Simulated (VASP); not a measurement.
# WS2 (R3m) in VASP: notebook

WS2 is run at these levels: PBE+D3(BJ); tasks: single point.

Everything below comes from runs of VASP 6.6.1. Logs are shortened: lines on timing, memory, paths and dates and some standing lists are left out, and cuts for length are marked.

**1. The cell of the first run**

The structure is trigonal, space group R3m (No. 160). Conventional cell: a = 3.220 Å, b = 3.220 Å, c = 17.249 Å, α = 90.00°, β = 90.00°, γ = 120.00°. W (site symmetry 3m) has 6 S at 2.39 Å and 6 W at 3.22 Å within 3.3 Å. S (site symmetry 3m) has 3 W at 2.39 Å and 10 S at 2.99 to 3.32 Å within 3.4 Å. S (site symmetry 3m) has 3 W at 2.39 Å and 10 S at 2.99 to 3.32 Å within 3.4 Å.

**2. Single point, PBE+D3(BJ)**

Input file INCAR:

```
PREC = Accurate ; ENCUT = 520
EDIFF = 1E-6 ; ISMEAR = 0
SIGMA = 0.05 ; LREAL = F
LASPH = T ; NELM = 80
ALGO = Normal ; ISIF = 2
LWAVE = F ; LCHARG = F
GGA = PE ; IVDW = 12
NBANDS = 20
```

Input file KPOINTS:

```
regular mesh
0
Gamma
  12 12 12
```

Input file POSCAR:

```
WS2
1.0
    1.6101500000      0.9296205359      5.7496666667
   -1.6101500000      0.9296205359      5.7496666667
    0.0000000000     -1.8592410719      5.7496666667
W S
1 2
Direct
    0.9993440419      0.9993440419      0.9993440419
    0.7527816504      0.7527816504      0.7527816504
    0.5791743077      0.5791743077      0.5791743077
```

Potentials or basis: VASP PAW PBE potentials, release 64 (W_sv, S).

Run with:

```bash
> cat potpaw_PBE.64/W_sv/POTCAR potpaw_PBE.64/S/POTCAR > POTCAR
> mpirun -np 1 vasp_std > vasp.out
```

OUTCAR:

```text
PREC = Accurate
   ENCUT = 520
   EDIFF = 1E-6
   ISMEAR = 0
   LREAL = F
   LASPH = T
   NELM = 80
   ISIF = 2
   GGA = PE
   IVDW = 12
 IVDW          = 12

 ion  position               nearest neighbor table
   1  0.999  0.999  0.999-   2 2.39   2 2.39   2 2.39   3 2.39   3 2.39   3 2.39
   2  0.753  0.753  0.753-   1 2.39   1 2.39   1 2.39
   3  0.579  0.579  0.579-   1 2.39   1 2.39   1 2.39

  LATTYP: Found a trigonal (rhomboedric) cell.
 ALAT       =     6.0428010179
 COS(alpha) =     0.8580007400

  Lattice vectors:

 A1 = (   1.6101500000,   0.9296205359,   5.7496666667)
 A2 = (  -1.6101500000,   0.9296205359,   5.7496666667)
 A3 = (   0.0000000000,  -1.8592410719,   5.7496666667)

Analysis of symmetry for initial positions (statically):
=====================================================================
 Subroutine PRICEL returns:
 Original cell was already a primitive cell.

 Routine SETGRP: Setting up the symmetry group for a
 trigonal (rhombohedral) supercell.

 Subroutine GETGRP returns: Found  6 space group operations
 (whereof  6 operations were pure point group operations)
 out of a pool of 12 trial point group operations.

The static configuration has the point symmetry C_3v.

Analysis of symmetry for dynamics (positions and initial velocities):
=====================================================================
 Subroutine PRICEL returns:
 Original cell was already a primitive cell.

 Routine SETGRP: Setting up the symmetry group for a
 trigonal (rhombohedral) supercell.

 Subroutine GETGRP returns: Found  6 space group operations
 (whereof  6 operations were pure point group operations)
 out of a pool of 12 trial point group operations.

The dynamic configuration has the point symmetry C_3v.

 Subroutine INISYM returns: Found  6 space group operations
 (whereof  6 operations are pure point group operations),
 and found     1 'primitive' translations

----------------------------------------------------------------------------------------

                                     Primitive cell

  volume of cell :      51.6376

  direct lattice vectors                    reciprocal lattice vectors
     1.610150000  0.929620536  5.749666667     0.310530075  0.179284622  0.057974375
    -1.610150000  0.929620536  5.749666667    -0.310530075  0.179284622  0.057974375
     0.000000000 -1.859241072  5.749666667     0.000000000 -0.358569245  0.057974375

  length of vectors
     6.042801018  6.042801018  6.042801018     0.363225731  0.363225731  0.363225731

  position of ions in fractional coordinates (direct lattice)
     0.999344042  0.999344042  0.999344042
     0.752781650  0.752781650  0.752781650
     0.579174308  0.579174308  0.579174308

  ion indices of the primitive-cell ions
   primitive index   ion index
                 1           1
                 2           2
                 3           3

----------------------------------------------------------------------------------------

 KPOINTS: regular mesh

Automatic generation of k-mesh.
 Grid dimensions read from file:
 generate k-points for:   12   12   12

 Generating k-lattice:

  Cartesian coordinates                     Fractional coordinates (reciprocal lattice)
     0.025877506  0.014940385  0.004831198     0.083333333 -0.000000000 -0.000000000
    -0.025877506  0.014940385  0.004831198    -0.000000000  0.083333333 -0.000000000
     0.000000000 -0.029880770  0.004831198    -0.000000000 -0.000000000  0.083333333

  Length of vectors
     0.030268811  0.030268811  0.030268811

  Shift w.r.t. Gamma in fractional coordinates (k-lattice)
     0.000000000  0.000000000  0.000000000

 Subroutine IBZKPT returns following result:
 ===========================================

 Found    189 irreducible k-points:

 Following reciprocal coordinates:
            Coordinates               Weight
  0.000000  0.000000  0.000000      1.000000
  0.083333 -0.000000 -0.000000      6.000000
  0.166667 -0.000000 -0.000000      6.000000
  0.250000  0.000000 -0.000000      6.000000
  0.333333 -0.000000 -0.000000      6.000000
  0.416667  0.000000 -0.000000      6.000000
[... 16 lines left out ...]
  0.500000  0.166667 -0.000000     12.000000
 -0.416667  0.166667  0.000000     12.000000
 [... further k-points ...]
   k-points           NKPTS =    189   k-points in BZ     NKDIM =    189   number of bands    NBANDS=     20
   number of dos      NEDOS =    301   number of ions     NIONS =      3
   total plane-waves  NPLWV = 110592
   dimension x,y,z NGX =    48 NGY =   48 NGZ =   48
   dimension x,y,z NGXF=    96 NGYF=   96 NGZF=   96
   ions per type =               1   2
   NGX,Y,Z   is equivalent  to a cutoff of  13.21, 13.21, 13.21 a.u.
   NGXF,Y,Z  is equivalent  to a cutoff of  26.41, 26.41, 26.41 a.u.
 SYSTEM =  unknown system
   PREC   = accura    normal or accurate (medium, high low for compatibility)
   ISTART =      0    job   : 0-new  1-cont  2-samecut
   ICHARG =      2    charge: 1-file 2-atom 10-const
   ISPIN  =      1    spin polarized calculation?
   LNONCOLLINEAR =      F non collinear calculations
   LSORBIT =      F    spin-orbit coupling
   LASPH  =      T    aspherical Exc in radial PAW
   ENCUT  =  520.0 eV  38.22 Ry    6.18 a.u.  11.24 11.24 11.24*2*pi/ulx,y,z
   NELM   =     80;   NELMIN=  2; NELMDL= -5     # of ELM steps
   EDIFF  = 0.1E-05   stopping-criterion for ELM
   LREAL  =      F    real-space projection
   EDIFFG = 0.1E-04   stopping-criterion for IOM
   NSW    =      0    number of steps for IOM
   IBRION =     -1    ionic relax: 0-MD 1-quasi-New 2-CG
   NFREE  =      0    steps in history (QN), initial steepest desc. (CG)
   ISIF   =      2    stress and relaxation
   ISYM   =      2    0-nonsym 1-usesym 2-fastsym
   POTIM  = 0.5000    time-step for ionic-motion
   TEBEG  =    0.0;   TEEND  =   0.0 temperature during run
   PSTRESS=    0.0 pullay stress
   NELECT =      26.0000    total number of electrons
   NUPDOWN=      -1.0000    fix difference up-down
   EMIN   =  10.00;   EMAX   =-10.00  energy-range for DOS
   EFERMI =   0.00;   METHOD = LEGACY
   ISMEAR =     0;   SIGMA  =   0.05  broadening in eV -4-tet -1-fermi 0-gaus
   EFERMI_NEDOS =   21; number of points for ismear=-14 and -15
   IALGO  =     38    algorithm
   IMIX   =      4    mixing-type and parameters
     AMIX     =   0.40;   BMIX     =  1.00
     AMIX_MAG =   1.60;   BMIX_MAG =  1.00
  volume/ion in A,a.u.               =      17.21       116.16
  Fermi-wavevector in a.u.,A,eV,Ry     =   1.302399  2.461177 23.078779  1.696242
  Thomas-Fermi vector in A             =   2.433469
   LORBIT       =      0    0 simple, 1 ext, 2 COOP (PROOUT), +10 PAW based schemes
   GGA     = PE    functional components
   LHFCALC =     F    Hartree Fock is set to
   AEXX    =    0.0000 exact exchange contribution
   IVDW    =    12    specifies the selected vdW correction
   LEPSILON=     F    determine dielectric tensor
   LRPA    =     F    only Hartree local field effects (RPA)
 non-spin polarized calculation
 Gauss-broadening in eV      SIGMA  =   0.05
  energy-cutoff  :      520.00
  volume of cell :       51.64
 maximum number of plane-waves:      1412
 NGX is ok and might be reduce to    48

 number of electron      25.9999999 magnetization

 Free energy of the ion-electron system (eV)
  ---------------------------------------------------
  ext. energy  EPLUGINS =         0.00000000
  ---------------------------------------------------
  free energy    TOTEN  =       -23.47130815 eV

  energy without entropy =      -23.47130810  energy(sigma->0) =      -23.47130812

 E-fermi :   8.5275     XC(G=0): -11.1582

 val. band max:        8.3980020034   @ k =   0.5000   0.5000   0.5000
 cond. band min:       8.6822828556   @ k =  -0.1667   0.5000   0.1667
 fundamental gap:      0.2842808522
 Fermi energy:         8.5274755750

 k-point     1 :       0.0000    0.0000    0.0000
  band No.  band energies     occupation
      1     -66.7552      2.00000
      2     -30.9897      2.00000
      3     -30.8974      2.00000
      4     -30.8974      2.00000
      5      -7.8795      2.00000
      6      -5.4549      2.00000
[... 12 lines left out ...]
     19      15.3181      0.00000
     20      17.2940      0.00000

 k-point     2 :       0.0833   -0.0000   -0.0000
  band No.  band energies     occupation
      1     -66.7542      2.00000
      2     -30.9859      2.00000
      3     -30.9184      2.00000
      4     -30.9022      2.00000
      5      -7.7654      2.00000
      6      -5.4374      2.00000
[... 12 lines left out ...]
     19      15.7636      0.00000
     20      17.0183      0.00000

 k-point     3 :       0.1667   -0.0000   -0.0000
  band No.  band energies     occupation
      1     -66.7516      2.00000
      2     -30.9755      2.00000
      3     -30.9753      2.00000
      4     -30.9155      2.00000
      5      -7.4400      2.00000
      6      -5.3867      2.00000
[... 12 lines left out ...]
     19      16.1430      0.00000
     20      16.9288      0.00000

 k-point     4 :       0.2500    0.0000   -0.0000
  band No.  band energies     occupation
      1     -66.7479      2.00000
      2     -31.0521      2.00000
      3     -30.9613      2.00000
      4     -30.9335      2.00000
      5      -6.9557      2.00000
      6      -5.3104      2.00000
[... 429 lines left out ...]
 k-point    23 :       0.5000    0.1667   -0.0000
  band No.  band energies     occupation
      1     -66.7407      2.00000
      2     -31.1647      2.00000
      3     -31.0085      2.00000
      4     -30.9327      2.00000
      5      -5.7428      2.00000
      6      -5.1536      2.00000
[... 12 lines left out ...]
     19      15.8978      0.00000
     20      16.3425      0.00000

 k-point    24 :      -0.4167    0.1667    0.0000
  band No.  band energies     occupation
      1     -66.7399      2.00000
      2     -31.1780      2.00000
      3     -31.0168      2.00000
      4     -30.9294      2.00000
      5      -5.5932      2.00000
      6      -5.1057      2.00000
[... 12 lines left out ...]
     19      15.9781      0.00000
     20      16.3951      0.00000

 [... further k-points ...]

------------------------ aborting loop because EDIFF is reached ----------------------------------------

 Edisp (eV)   -1.32605

 E8    (eV) :    -0.5579

  FORCE on cell =-STRESS in cart. coord.  units (eV):
  Direction    XX          YY          ZZ          XY          YZ          ZX
  --------------------------------------------------------------------------------------
  -------------------------------------------------------------------------------------
  Total      -0.59840    -0.59840     3.59877     0.00000    -0.00000     0.00000
  in kB     -18.56669   -18.56669   111.66036     0.00000    -0.00000     0.00000
  external pressure =       24.84 kB  Pullay stress =        0.00 kB

 VOLUME and BASIS-vectors are now :
 -----------------------------------------------------------------------------
  energy-cutoff  :      520.00
  volume of cell :       51.64
      direct lattice vectors                 reciprocal lattice vectors
     1.610150000  0.929620536  5.749666667     0.310530075  0.179284622  0.057974375
    -1.610150000  0.929620536  5.749666667    -0.310530075  0.179284622  0.057974375
     0.000000000 -1.859241072  5.749666667     0.000000000 -0.358569245  0.057974375

 POSITION                                       TOTAL-FORCE (eV/Angst)
 -----------------------------------------------------------------------------------
      0.00000     -0.00000     17.23769         0.000000     -0.000000      0.002159
      0.00000     -0.00000     12.98473         0.000000     -0.000000      1.030725
      0.00000     -0.00000      9.99018         0.000000      0.000000     -1.032884
 -----------------------------------------------------------------------------------
    total drift:                                0.000000      0.000000     -0.000196

  FREE ENERGIE OF THE ION-ELECTRON SYSTEM (eV)
  ---------------------------------------------------
  free  energy   TOTEN  =       -24.7973543361 eV

  energy  without entropy=      -24.7973542876  energy(sigma->0) =      -24.79735431
```

It took 5.2 min on 1 thread of AMD EPYC 9R45 (Zen 5), shared host; peak memory 0.41 GiB.

What came out:

```yaml
Free_energy: -24.7974 eV
Pressure: 2.5 GPa
Largest_force: 1.033 eV/Å
Band_gap_on_the_k_mesh: 0.28 eV (least direct gap 1.52 eV)
Dispersion_energy_per_atom: -0.442 eV
```

Forces in eV/Å, atoms in the order of the input:
```
W    0.000  0.000  0.002
S    0.000  0.000  1.031
S    0.000  0.000 -1.033
```

Stress tensor (GPa, compression positive):
```
-1.86  0.00  0.00
 0.00 -1.86  0.00
 0.00  0.00 11.17
```

Caveat: the stress differs along the axes, from -2 to 11 GPa; spin-orbit coupling is left out, which moves the levels of the heavy elements; forces of over 1 eV/Å act on the atoms, so gaps and moduli don't describe the material at rest. A k mesh can miss the band edges.

**3. Single point, PBE+D3(BJ)**

This run uses another cell than the first one, of 17.38 Å³/atom.

Input file INCAR:

```
PREC = Accurate ; ENCUT = 520
EDIFF = 1E-6 ; ISMEAR = 0
SIGMA = 0.05 ; LREAL = False
LASPH = True ; NELM = 80
ALGO = Normal ; ISIF = 2
LWAVE = False ; LCHARG = False
GGA = PE ; IVDW = 12
NBANDS = 20
```

Input file KPOINTS:

```
Automatic mesh
0
Gamma
  12 12 12
```

Input file POSCAR:

```
WS2
1.0
    1.5785988138      0.9114044501      6.0395756060
   -1.5785988138      0.9114044501      6.0395756060
    0.0000000000     -1.8228089002      6.0395756060
W S
1 2
Direct
    0.9993440419      0.9993440419      0.9993440419
    0.7527816504      0.7527816504      0.7527816504
    0.5791743077      0.5791743077      0.5791743077
```

Potentials or basis: VASP PAW PBE potentials, release 64 (W_sv, S).

Run with:

```bash
> cat potpaw_PBE.64/W_sv/POTCAR potpaw_PBE.64/S/POTCAR > POTCAR
> mpirun -np 1 vasp_std > vasp.out
```

Run time: 6.2 min. Hardware: 1 thread of AMD EPYC 9R45 (Zen 5), shared host; peak memory 0.41 GiB.

It converged, with:

- Free energy: -24.8986 eV
- Pressure: 0.0 GPa
- Band gap on the k mesh: 0.93 eV (least direct gap 1.92 eV)
- Dispersion energy per atom: -0.437 eV

Levels at points of the mesh, in eV from the valence-band top:
```tsv
k point	band 10	band 11	band 12	band 13	band 14	band 15	band 16	band 17
(0.00, 0.00, 0.00)	-2.33	-2.33	-1.43	-1.34	2.13	2.13	2.44	2.44
(0.50, 0.00, 0.00)	-4.20	-2.63	-1.84	-1.79	2.27	2.52	3.60	3.71
(0.50, 0.50, 0.00)	-4.09	-3.32	-2.11	-1.62	2.22	2.69	3.14	4.33
(0.50, 0.50, 0.50)	-3.56	-2.28	-2.28	0.00	2.21	2.21	2.30	2.30
```

Caveat: spin-orbit coupling is left out, which moves the levels of the heavy elements. A k mesh can miss the band edges.

[end of part 1 of 3]
